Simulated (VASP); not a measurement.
# CdTe (F-43m) in VASP: further runs

CdTe is run at these levels: PBE; tasks: single point.

Everything below comes from runs of VASP 6.6.1. Logs are shortened: lines on timing, memory, paths and dates and some standing lists are left out, and cuts for length are marked.

## Step 1: The cell of the first run

The structure is cubic, space group F-43m (No. 216). The conventional cell has a = 6.280 Å, b = 6.280 Å, c = 6.280 Å, α = 90.00°, β = 90.00°, γ = 90.00°. Cd (site symmetry -43m) has 4 Te at 2.72 Å within 3.6 Å. Te (site symmetry -43m) has 4 Cd at 2.72 Å within 3.6 Å.

## Step 2: Single point, PBE

Contents of INCAR:

```
ALGO = Normal
EDIFF = 1E-7
ENCUT = 520
GGA = PE
ISIF = 2
ISMEAR = -1
LASPH = True
LCHARG = False
LREAL = False
LWAVE = False
NBANDS = 16
NELM = 80
PREC = Accurate
SIGMA = 0.02
```

Contents of KPOINTS:

```
k-points
0
Gamma
  12 12 12
```

Contents of POSCAR:

```
CdTe
1.0
    0.0000000000      3.1400000000      3.1400000000
    3.1400000000      0.0000000000      3.1400000000
    3.1400000000      3.1400000000      0.0000000000
Cd Te
1 1
Direct
    0.0000000000      0.0000000000      0.0000000000
    0.2500000000      0.2500000000      0.2500000000
```

Potentials or basis: VASP PAW PBE potentials, release 64 (Cd, Te).

Run with:

```sh
$ cat potpaw_PBE.64/Cd/POTCAR potpaw_PBE.64/Te/POTCAR > POTCAR
$ mpirun -np 1 vasp_std > vasp.out
```

OUTCAR:

```text
EDIFF = 1E-7
   ENCUT = 520
   GGA = PE
   ISIF = 2
   ISMEAR = -1
   LASPH = True
   LREAL = False
   NELM = 80
   PREC = Accurate

 ion  position               nearest neighbor table
   1  0.000  0.000  0.000-   2 2.72   2 2.72   2 2.72   2 2.72
   2  0.250  0.250  0.250-   1 2.72   1 2.72   1 2.72   1 2.72

  LATTYP: Found a face centered cubic cell.
 ALAT       =     6.2800000000

  Lattice vectors:

 A1 = (   0.0000000000,   3.1400000000,   3.1400000000)
 A2 = (   3.1400000000,   0.0000000000,   3.1400000000)
 A3 = (   3.1400000000,   3.1400000000,   0.0000000000)

Analysis of symmetry for initial positions (statically):
=====================================================================
 Subroutine PRICEL returns:
 Original cell was already a primitive cell.

 Routine SETGRP: Setting up the symmetry group for a
 face centered cubic supercell.

 Subroutine GETGRP returns: Found 24 space group operations
 (whereof 24 operations were pure point group operations)
 out of a pool of 48 trial point group operations.

The static configuration has the point symmetry T_d .

Analysis of symmetry for dynamics (positions and initial velocities):
=====================================================================
 Subroutine PRICEL returns:
 Original cell was already a primitive cell.

 Routine SETGRP: Setting up the symmetry group for a
 face centered cubic supercell.

 Subroutine GETGRP returns: Found 24 space group operations
 (whereof 24 operations were pure point group operations)
 out of a pool of 48 trial point group operations.

The dynamic configuration has the point symmetry T_d .

 Subroutine INISYM returns: Found 24 space group operations
 (whereof 24 operations are pure point group operations),
 and found     1 'primitive' translations

----------------------------------------------------------------------------------------

                                     Primitive cell

  volume of cell :      61.9183

  direct lattice vectors                    reciprocal lattice vectors
     0.000000000  3.140000000  3.140000000    -0.159235669  0.159235669  0.159235669
     3.140000000  0.000000000  3.140000000     0.159235669 -0.159235669  0.159235669
     3.140000000  3.140000000  0.000000000     0.159235669  0.159235669 -0.159235669

  length of vectors
     4.440630586  4.440630586  4.440630586     0.275804269  0.275804269  0.275804269

  position of ions in fractional coordinates (direct lattice)
     0.000000000  0.000000000  0.000000000
     0.250000000  0.250000000  0.250000000

  ion indices of the primitive-cell ions
   primitive index   ion index
                 1           1
                 2           2

----------------------------------------------------------------------------------------

 KPOINTS: k-points

Automatic generation of k-mesh.
 Grid dimensions read from file:
 generate k-points for:   12   12   12

 Generating k-lattice:

  Cartesian coordinates                     Fractional coordinates (reciprocal lattice)
    -0.013269639  0.013269639  0.013269639     0.083333333  0.000000000  0.000000000
     0.013269639 -0.013269639  0.013269639     0.000000000  0.083333333  0.000000000
     0.013269639  0.013269639 -0.013269639     0.000000000  0.000000000  0.083333333

  Length of vectors
     0.022983689  0.022983689  0.022983689

  Shift w.r.t. Gamma in fractional coordinates (k-lattice)
     0.000000000  0.000000000  0.000000000

 Subroutine IBZKPT returns following result:
 ===========================================

 Found     72 irreducible k-points:

 Following reciprocal coordinates:
            Coordinates               Weight
  0.000000  0.000000  0.000000      1.000000
  0.083333  0.000000  0.000000      8.000000
  0.166667  0.000000  0.000000      8.000000
  0.250000  0.000000  0.000000      8.000000
  0.333333  0.000000  0.000000      8.000000
  0.416667  0.000000  0.000000      8.000000
[... 16 lines left out ...]
  0.500000  0.166667  0.000000     24.000000
 -0.416667  0.166667  0.000000     24.000000
 [... further k-points ...]
   k-points           NKPTS =     72   k-points in BZ     NKDIM =     72   number of bands    NBANDS=     16
   number of dos      NEDOS =    301   number of ions     NIONS =      2
   total plane-waves  NPLWV =  46656
   dimension x,y,z NGX =    36 NGY =   36 NGZ =   36
   dimension x,y,z NGXF=    72 NGYF=   72 NGZF=   72
   ions per type =               1   1
   NGX,Y,Z   is equivalent  to a cutoff of  13.48, 13.48, 13.48 a.u.
   NGXF,Y,Z  is equivalent  to a cutoff of  26.95, 26.95, 26.95 a.u.
 SYSTEM =  unknown system
   PREC   = accura    normal or accurate (medium, high low for compatibility)
   ISTART =      0    job   : 0-new  1-cont  2-samecut
   ICHARG =      2    charge: 1-file 2-atom 10-const
   ISPIN  =      1    spin polarized calculation?
   LNONCOLLINEAR =      F non collinear calculations
   LSORBIT =      F    spin-orbit coupling
   LASPH  =      T    aspherical Exc in radial PAW
   ENCUT  =  520.0 eV  38.22 Ry    6.18 a.u.   8.26  8.26  8.26*2*pi/ulx,y,z
   NELM   =     80;   NELMIN=  2; NELMDL= -5     # of ELM steps
   EDIFF  = 0.1E-06   stopping-criterion for ELM
   LREAL  =      F    real-space projection
   EDIFFG = 0.1E-05   stopping-criterion for IOM
   NSW    =      0    number of steps for IOM
   IBRION =     -1    ionic relax: 0-MD 1-quasi-New 2-CG
   NFREE  =      0    steps in history (QN), initial steepest desc. (CG)
   ISIF   =      2    stress and relaxation
   ISYM   =      2    0-nonsym 1-usesym 2-fastsym
   POTIM  = 0.5000    time-step for ionic-motion
   TEBEG  =    0.0;   TEEND  =   0.0 temperature during run
   PSTRESS=    0.0 pullay stress
   NELECT =      18.0000    total number of electrons
   NUPDOWN=      -1.0000    fix difference up-down
   EMIN   =  10.00;   EMAX   =-10.00  energy-range for DOS
   EFERMI =   0.00;   METHOD = LEGACY
   ISMEAR =    -1;   SIGMA  =   0.02  broadening in eV -4-tet -1-fermi 0-gaus
   EFERMI_NEDOS =   21; number of points for ismear=-14 and -15
   IALGO  =     38    algorithm
   IMIX   =      4    mixing-type and parameters
     AMIX     =   0.40;   BMIX     =  1.00
     AMIX_MAG =   1.60;   BMIX_MAG =  1.00
  volume/ion in A,a.u.               =      30.96       208.92
  Fermi-wavevector in a.u.,A,eV,Ry     =   1.084491  2.049391 16.002099  1.176121
  Thomas-Fermi vector in A             =   2.220582
   LORBIT       =      0    0 simple, 1 ext, 2 COOP (PROOUT), +10 PAW based schemes
   GGA     = PE    functional components
   LHFCALC =     F    Hartree Fock is set to
   AEXX    =    0.0000 exact exchange contribution
   IVDW    =     0    specifies the selected vdW correction
   LEPSILON=     F    determine dielectric tensor
   LRPA    =     F    only Hartree local field effects (RPA)
 non-spin polarized calculation
  energy-cutoff  :      520.00
  volume of cell :       61.92
 maximum number of plane-waves:      1700
 NGX is ok and might be reduce to    36

 number of electron      18.0000003 magnetization

 Free energy of the ion-electron system (eV)
  ---------------------------------------------------
  ext. energy  EPLUGINS =         0.00000000
  ---------------------------------------------------
  free energy    TOTEN  =        -4.57533934 eV

  energy without entropy =       -4.57533934  energy(sigma->0) =       -4.57533934

 E-fermi :   3.6300     XC(G=0):  -9.0116

 val. band max:        3.2631016901   @ k =   0.0000   0.0000   0.0000
 cond. band min:       4.3297492800   @ k =   0.0000   0.0000   0.0000
 fundamental gap:      1.0666475899
 Fermi energy:         3.6300145034

 k-point     1 :       0.0000    0.0000    0.0000
  band No.  band energies     occupation
      1      -8.5022      2.00000
      2      -5.4011      2.00000
      3      -5.4011      2.00000
      4      -5.4011      2.00000
      5      -5.0635      2.00000
      6      -5.0635      2.00000
[... 8 lines left out ...]
     15      12.7816      0.00000
     16      12.7816      0.00000

 k-point     2 :       0.0833    0.0000    0.0000
  band No.  band energies     occupation
      1      -8.4694      2.00000
      2      -5.3945      2.00000
      3      -5.3945      2.00000
      4      -5.3799      2.00000
      5      -5.0643      2.00000
      6      -5.0643      2.00000
[... 8 lines left out ...]
     15      12.2319      0.00000
     16      12.2319      0.00000

 k-point     3 :       0.1667    0.0000    0.0000
  band No.  band energies     occupation
      1      -8.3793      2.00000
      2      -5.3769      2.00000
      3      -5.3769      2.00000
      4      -5.3098      2.00000
      5      -5.0655      2.00000
      6      -5.0655      2.00000
[... 8 lines left out ...]
     15      11.7728      0.00000
     16      11.7893      0.00000

 k-point     4 :       0.2500    0.0000    0.0000
  band No.  band energies     occupation
      1      -8.2555      2.00000
      2      -5.3547      2.00000
      3      -5.3547      2.00000
      4      -5.1757      2.00000
      5      -5.0647      2.00000
      6      -5.0647      2.00000
[... 8 lines left out ...]
     15      11.7546      0.00000
     16      11.7546      0.00000

 k-point     5 :       0.3333    0.0000    0.0000
  band No.  band energies     occupation
      1      -8.1322      2.00000
      2      -5.3353      2.00000
      3      -5.3353      2.00000
      4      -5.0605      2.00000
      5      -5.0605      2.00000
      6      -4.9719      2.00000
[... 8 lines left out ...]
     15      12.2484      0.00000
     16      12.2484      0.00000

 k-point     6 :       0.4167    0.0000    0.0000
  band No.  band energies     occupation
      1      -8.0435      2.00000
      2      -5.3233      2.00000
      3      -5.3233      2.00000
      4      -5.0548      2.00000
      5      -5.0548      2.00000
      6      -4.7426      2.00000
[... 8 lines left out ...]
     15      13.1060      0.00000
     16      13.1060      0.00000

 k-point     7 :       0.5000    0.0000    0.0000
  band No.  band energies     occupation
      1      -8.0115      2.00000
      2      -5.3194      2.00000
      3      -5.3194      2.00000
      4      -5.0521      2.00000
      5      -5.0521      2.00000
      6      -4.6284      2.00000
[... 8 lines left out ...]
     15      13.7913      0.00000
     16      13.7913      0.00000

 k-point     8 :       0.0833    0.0833    0.0000
  band No.  band energies     occupation
      1      -8.4585      2.00000
      2      -5.3884      2.00000
      3      -5.3884      2.00000
      4      -5.3807      2.00000
      5      -5.0681      2.00000
      6      -5.0609      2.00000
[... 8 lines left out ...]
     15      11.6750      0.00000
     16      12.8417      0.00000

 k-point     9 :       0.1667    0.0833    0.0000
  band No.  band energies     occupation
      1      -8.3875      2.00000
      2      -5.3764      2.00000
      3      -5.3708      2.00000
      4      -5.3292      2.00000
      5      -5.0716      2.00000
      6      -5.0589      2.00000
[... 8 lines left out ...]
     15      12.1246      0.00000
     16      12.4968      0.00000
[... 172 lines left out ...]
 k-point    19 :       0.1667    0.1667    0.0000
  band No.  band energies     occupation
      1      -8.3387      2.00000
      2      -5.3523      2.00000
      3      -5.3523      2.00000
      4      -5.3158      2.00000
      5      -5.0753      2.00000
      6      -5.0538      2.00000
[... 8 lines left out ...]
     15      12.7161      0.00000
     16      13.0199      0.00000

 k-point    20 :       0.2500    0.1667    0.0000
  band No.  band energies     occupation
      1      -8.2457      2.00000
      2      -5.3358      2.00000
      3      -5.3277      2.00000
      4      -5.2386      2.00000
      5      -5.0667      2.00000
      6      -5.0498      2.00000
[... 8 lines left out ...]
     15      12.9615      0.00000
     16      13.3035      0.00000

 k-point    21 :       0.3333    0.1667    0.0000
  band No.  band energies     occupation
      1      -8.1341      2.00000
      2      -5.3213      2.00000
      3      -5.3048      2.00000
      4      -5.1464      2.00000
      5      -5.0464      2.00000
      6      -4.9930      2.00000
[... 8 lines left out ...]
     15      13.1648      0.00000
     16      13.1745      0.00000

 k-point    22 :       0.4167    0.1667    0.0000
  band No.  band energies     occupation
      1      -8.0353      2.00000
      2      -5.3093      2.00000
      3      -5.2898      2.00000
      4      -5.1090      2.00000
      5      -5.0450      2.00000
      6      -4.7995      2.00000
[... 8 lines left out ...]
     15      13.2129      0.00000
     16      13.7901      0.00000

 k-point    23 :       0.5000    0.1667    0.0000
  band No.  band energies     occupation
      1      -7.9751      2.00000
      2      -5.3025      2.00000
      3      -5.2847      2.00000
      4      -5.0878      2.00000
      5      -5.0485      2.00000
      6      -4.6041      2.00000
[... 8 lines left out ...]
     15      13.5471      0.00000
     16      13.8890      0.00000

 k-point    24 :      -0.4167    0.1667    0.0000
  band No.  band energies     occupation
      1      -7.9675      2.00000
      2      -5.3005      2.00000
      3      -5.2891      2.00000
      4      -5.0734      2.00000
      5      -5.0579      2.00000
      6      -4.5664      2.00000
[... 8 lines left out ...]
     15      12.8319      0.00000
     16      13.2912      0.00000

 [... further k-points ...]

------------------------ aborting loop because EDIFF is reached ----------------------------------------

  FORCE on cell =-STRESS in cart. coord.  units (eV):
  Direction    XX          YY          ZZ          XY          YZ          ZX
  --------------------------------------------------------------------------------------
  -------------------------------------------------------------------------------------
  Total        3.1867147      3.1867147      3.1867147      0.0000000      0.0000000      0.0000000
  in kB       82.4583866     82.4583866     82.4583866      0.0000000      0.0000000      0.0000000
  external PRESSURE =      82.4583866 kB  Pullay stress =       0.0000000 kB

 VOLUME and BASIS-vectors are now :
 -----------------------------------------------------------------------------
  energy-cutoff  :      520.00
  volume of cell :       61.92
      direct lattice vectors                 reciprocal lattice vectors
     0.000000000  3.140000000  3.140000000    -0.159235669  0.159235669  0.159235669
     3.140000000  0.000000000  3.140000000     0.159235669 -0.159235669  0.159235669
     3.140000000  3.140000000  0.000000000     0.159235669  0.159235669 -0.159235669

 POSITION                                       TOTAL-FORCE (eV/Angst)
 -----------------------------------------------------------------------------------
      0.00000      0.00000      0.00000        -0.000000     -0.000000     -0.000000
      1.57000      1.57000      1.57000         0.000000      0.000000      0.000000
 -----------------------------------------------------------------------------------
    total drift:                               -0.000000     -0.000000     -0.000000

  FREE ENERGIE OF THE ION-ELECTRON SYSTEM (eV)
  ---------------------------------------------------
  free  energy   TOTEN  =        -4.5753393414 eV

  energy  without entropy=       -4.5753393414  energy(sigma->0) =       -4.57533934
```

Wall time 73 s (1 thread of Intel Xeon Platinum 8375C at 2.90GHz (Ice Lake), shared host); peak memory 0.25 GiB.

What came out:

| Item | Value |
| --- | --- |
| Free energy | -4.5753 eV |
| Pressure | 8.2 GPa |
| Band gap on the k mesh | 1.07 eV |

Caveat: the cell stands under pressure; spin-orbit coupling is left out, which moves the levels of the heavy elements.

## Step 3: Single point, PBE (32.82 Å³/atom)

This run uses another cell than the first one, of 32.82 Å³/atom.

Contents of INCAR:

```
PREC     = Accurate       # precision mode
ENCUT    = 520            # plane-wave cutoff, eV
EDIFF    = 1E-6           # SCF threshold, eV
ISMEAR   = -1             # smearing method
SIGMA    = 0.02           # smearing width, eV
LREAL    = F              # projectors in reciprocal space
LASPH    = T              # aspherical terms in the spheres
NELM     = 80             # most SCF steps
ALGO     = Normal         # electronic algorithm
ISIF     = 2              # what is computed and relaxed
LWAVE    = F              # write WAVECAR
LCHARG   = T              # write CHGCAR
GGA      = PE             # functional
LELF     = T              # ELF
LVHAR    = T            
NBANDS   = 16             # bands
```

Contents of KPOINTS:

```
Automatic mesh
0
Gamma
  12 12 12
```

Contents of POSCAR:

```
CdTe
1.0
    0.0000000000      3.2015842624      3.2015842624
    3.2015842624      0.0000000000      3.2015842624
    3.2015842624      3.2015842624      0.0000000000
Cd Te
1 1
Direct
    0.0000000000      0.0000000000      0.0000000000
    0.2500000000      0.2500000000      0.2500000000
```

Potentials or basis: VASP PAW PBE potentials, release 64 (Cd, Te).

Run with:

```sh
$ cat potpaw_PBE.64/Cd/POTCAR potpaw_PBE.64/Te/POTCAR > POTCAR
$ mpirun -np 1 vasp_std > vasp.out
```

Run time: 72 s. Hardware: 1 thread of Intel Xeon Platinum 8375C at 2.90GHz (Ice Lake), shared host; peak memory 0.25 GiB.

The run converged. Its results:

```
Free energy            : -4.7218 eV
Pressure               : 4.6 GPa
Band gap on the k mesh : 0.88 eV
```

Levels at points of the mesh, in eV from the valence-band top:
| k point | band 5 | band 6 | band 7 | band 8 | band 9 | band 10 | band 11 | band 12 | band 13 | band 14 |
| --- | --- | --- | --- | --- | --- | --- | --- | --- | --- | --- |
| (0.00, 0.00, 0.00) | -8.13 | -8.13 | 0.00 | 0.00 | 0.00 | 0.88 | 4.57 | 4.57 | 4.57 | 7.51 |
| (0.50, 0.00, 0.00) | -8.12 | -7.75 | -4.64 | -0.83 | -0.83 | 1.85 | 5.17 | 5.17 | 7.10 | 8.79 |
| (0.50, 0.50, 0.00) | -8.10 | -7.60 | -4.49 | -1.99 | -1.99 | 2.52 | 2.66 | 9.04 | 9.32 | 9.32 |

Caveat: the cell stands under pressure; spin-orbit coupling is left out, which moves the levels of the heavy elements.
